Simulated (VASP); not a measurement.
A run of VASP 6.6.1:

File INCAR:

```
SYSTEM = B15P16
PREC     = Accurate       ! precision mode
ENCUT    = 420            ! plane-wave cutoff, eV
EDIFF    = 1E-6           ! SCF threshold, eV
ISMEAR   = 0              ! smearing method
SIGMA    = 0.01           ! smearing width, eV
LREAL    = Auto         
LASPH    = .True.         ! aspherical terms in the spheres
NELM     = 120            ! most SCF steps
ALGO     = Normal         ! electronic algorithm
ISIF     = 2              ! what is computed and relaxed
LWAVE    = .False.        ! write WAVECAR
LCHARG   = .False.        ! write CHGCAR
GGA      = PE             ! functional
NELECT   = 128.0        
NBANDS   = 84             ! bands
GGA_COMPAT= .False.
```

File KPOINTS:

```
Automatic mesh
0
Gamma
  1 1 1
  0.25 0.25 0.25
```

The input POSCAR:

```
B15P16
1.0
   -4.5480984000      4.5480984000     -4.5480984000
    4.5480984000      4.5480984000      4.5480984000
    4.5480984000     -4.5480984000     -4.5480984000
B P
15 16
Direct
    0.0028835753     -0.0008578521      0.0033966700
    0.0031372532      0.2523334553      0.7502544053
   -0.0022657465      0.5002463142      0.4994128183
   -0.0022312418      0.7481747967      0.2513911408
    0.2511402581      0.0002791474      0.7515919627
    0.2508565932      0.2469764820      0.4992235420
    0.2509145983      0.7479830688     -0.0019429944
    0.5041903486      0.0014904661      0.5047074927
    0.4989111682      0.2469651420      0.2513641905
    0.4988739176      0.5002806294     -0.0016810724
    0.5040640516      0.7533157025      0.7523564342
    0.7506317874      0.0001759022      0.2513580671
    0.7500257890      0.2524754030      0.0035282474
    0.7508627819      0.5002245930      0.7512287378
    0.7521363688      0.7535390586      0.5046516503
    0.0018101189      0.0005473122      0.7517482848
    0.0003864581      0.2496988454      0.5005458559
    0.0035285068      0.5003689343      0.2515893297
    0.0005355672      0.7493733458      0.0007775852
    0.2510219755     -0.0001374799      0.5019157506
    0.2510692492      0.2529878228      0.2515226701
    0.2508782813      0.5001466393      0.0041805827
    0.2509483812      0.7504998151      0.7509691132
    0.5011761922     -0.0001799069      0.2513734729
    0.5002464340      0.2499068155      0.0010742889
    0.5012720135      0.5002189119      0.7511073977
    0.4981270125      0.7473339687      0.4984488257
    0.7512690267      0.0006187228      0.0020920598
    0.7513703770      0.2510236744      0.7517854525
    0.7505971871      0.5002751274      0.5017968323
    0.7505053921      0.7506836663      0.2513592103
```

Potentials or basis: VASP PAW PBE potentials, release 64 (B, P).

Launch:

```bash
$ cat potpaw_PBE.64/B/POTCAR potpaw_PBE.64/P/POTCAR > POTCAR
$ mpirun -np 1 vasp_std > vasp.out
```

Hardware: 1 thread of Intel Xeon 8481C, on a shared host.

How long does it take, and how much memory?

It took 2.6 min on 1 thread of Intel Xeon 8481C (shared host), peak memory 0.35 GiB. Counts: scf iterations 15, k points 1.
